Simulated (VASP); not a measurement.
Input of a VASP 6.6.1 run:

The input INCAR:

```
PREC     = Accurate       # precision mode
ENCUT    = 520            # plane-wave cutoff, eV
EDIFF    = 1E-6           # SCF threshold, eV
ISMEAR   = 0              # smearing method
SIGMA    = 0.01           # smearing width, eV
LREAL    = F              # projectors in reciprocal space
LASPH    = T              # aspherical terms in the spheres
NELM     = 100            # most SCF steps
ALGO     = Normal         # electronic algorithm
ISIF     = 2              # what is computed and relaxed
LWAVE    = F              # write WAVECAR
LCHARG   = F              # write CHGCAR
LDIPOL   = T            
IDIPOL   = 3            
DIPOL    = 0.5 0.5 0.289
NBANDS   = 19             # bands
```

Contents of KPOINTS:

```
Automatic mesh
0
Gamma
  12 12 1
```

POSCAR

```
SrCl2
1.0
    4.1871132615      0.0000000000      0.0000000000
   -2.0935566308      3.6261464530      0.0000000000
    0.0000000000      0.0000000000     31.1533909600
Sr Cl
1 2
Direct
    0.3333333333      0.6666666667      0.2888931100
    0.6666666667      0.3333333333      0.3419824033
    0.6666666667      0.3333333333      0.2358038166
```

Potentials or basis: VASP PAW LDA potentials, release 64 (Sr_sv, Cl).

Launch:

```console
$ cat potpaw_LDA.64/Sr_sv/POTCAR potpaw_LDA.64/Cl/POTCAR > POTCAR
$ mpirun -np 1 vasp_std > vasp.out
```

(1) What does it give for the band gap on the k mesh?

(2) Predict the largest force.

Results:

(1) 4.70 eV, indirect (least direct gap 4.73 eV).

(2) 0.327 eV/Å.

The LDA single point behind this (3 atoms in its input) took 3.3 min (wall time) on one MPI rank of Intel Xeon 6975P-C (Granite Rapids). The host was shared, so the time is rough.
